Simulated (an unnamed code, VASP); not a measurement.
# Two plane-wave programs on KBr

```xyz
2
Lattice="0.0000 3.6507 3.6507 3.6507 0.0000 3.6507 3.2556 3.2556 0.3951" Properties=species:S:1:pos:R:3 pbc="T T T"
K     0.0000    0.0000    0.0000
Br    3.4531    3.4531    3.8482
```

Alike in both runs: task single point; functional PBE; k mesh 6 × 6 × 6; occupations gaussian, width 0.02 eV; no spin polarisation.

```csv
,VASP,unnamed code
version,VASP 6.6.1,unnamed code
potentials or method,"VASP PAW PBE potentials, release 64 (K_sv, Br)","scalar-relativistic, plane waves, PAW"
plane-wave cutoff (eV),500,420
valence electrons in the cell,16,16
```

```tsv
	VASP	unnamed code	unnamed code less VASP
gap on the k mesh at the Fermi level (eV)	3.83	3.83	+0.001
least direct gap on the mesh (eV)	3.83	3.83	+0.001
pressure (GPa)	-1.0	-1.0	-0.02
traceless stress, the component that is largest in VASP (GPa)	0.45	0.46	+0.002
```

With one functional, cell and mesh, what is left measures potentials, basis and numerics.
